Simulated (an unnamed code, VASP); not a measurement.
**WSe2: VASP beside the unnamed code**

INCAR

```
SYSTEM = WSe2
ALGO = Normal
EDIFF = 1E-7
ENCUT = 520
GGA = PE
ISIF = 2
ISMEAR = 0
IVDW = 12
LASPH = .True.
LCHARG = .True.
LELF = .True.
LREAL = .False.
LVHAR = .True.
LWAVE = .False.
NBANDS = 20
NELM = 80
PREC = Accurate
SIGMA = 0.05
```

Contents of KPOINTS:

```
k-points
0
Gamma
  9 9 4
  0 0 0
```

The input POSCAR:

```
WSe2
1.0
    2.8363224520      0.0000000000      0.0000000000
   -1.4181612260      3.0242642439      0.0000000000
    0.0000000000      0.0000000000      7.4960124464
W Se
1 2
Direct
    0.0000000000      0.0000000000      0.0000000000
    0.3333333333      0.6666666667      0.2405528385
    0.3333333333      0.6666666667      0.7594471615
```

Input for the unnamed code:

```yaml
crystal:
  lattice:
    - [2.836322452, 0.0, 0.0]
    - [-1.418161226, 3.0242642439, 0.0]
    - [0.0, 0.0, 7.4960124464]
  atoms:
    - { symbol: W, position: [0.0, 0.0, 0.0] }
    - { symbol: Se, position: [0.3333333333, 0.6666666667, 0.2405528385] }
    - { symbol: Se, position: [0.3333333333, 0.6666666667, 0.7594471615] }
basis:
  ecutwfc: 420
kpoints:
  mp_grid: { grid: [9, 9, 4] }
hamiltonian:
  xc: pbe
  pseudopotentials: { kind: paw, paw: { folder: soft_1 } }
  dispersion: d3bj
scf:
  occupations: { method: gaussian, width: 0.05 }
output:
  forces: true
  stress: true
  eigenvalues: true
```

Change from the starting cell: strain +e along x and -e along y -0.1000, strain +e along z and -e/2 along x and y +0.0700.

Alike in both runs: task single point; functional PBE; dispersion D3(BJ); k mesh 9 × 9 × 4; occupations gaussian, width 0.05 eV; no spin polarisation.

```csv
,VASP,unnamed code
version,VASP 6.6.1,unnamed code
potentials or method,"VASP PAW PBE potentials, release 64 (W_sv, Se)","scalar-relativistic, plane waves, PAW"
plane-wave cutoff (eV),520,420
valence electrons in the cell,26,46
```

|  | VASP | unnamed code | unnamed code less VASP |
| --- | --- | --- | --- |
| gap on the k mesh at the Fermi level (eV) | none | none | - |
| pressure (GPa) | 5.1 | 4.8 | -0.32 |
| traceless stress, the component that is largest in VASP (GPa) | 27.68 | 27.65 | -0.035 |
| rms of the force components (eV/Å) | 0.433 | 0.440 | +0.0078 |

Atom by atom the forces differ by 0.023 eV/Å (rms over components). A gap of «none» marks a metal or a gap that the smearing closes. VASP's potentials hold 26 valence electrons a cell and the unnamed code's 46, so a difference there can come from the potentials and not from the codes.

Spin-orbit coupling is off throughout.

Run times:

|  | VASP | unnamed code |
| --- | --- | --- |
| wall time | not given | 25 s |
| run on | 1 core | 1 thread |
| processor | AMD EPYC 7R13 (Zen 3) | Arm Neoverse N1 |
| launch command | `mpirun -np 1 vasp_std > vasp.out` | `dft run input.yaml --threads 1 --pin off --max-ram 2048MiB --backend cpu --events-out ev --progress --plain --runs-dir out` |

Each time is that of a single run on a host shared with other jobs, which can slow it. A run may also have computed things that aren't shown. The unnamed code was a development build.
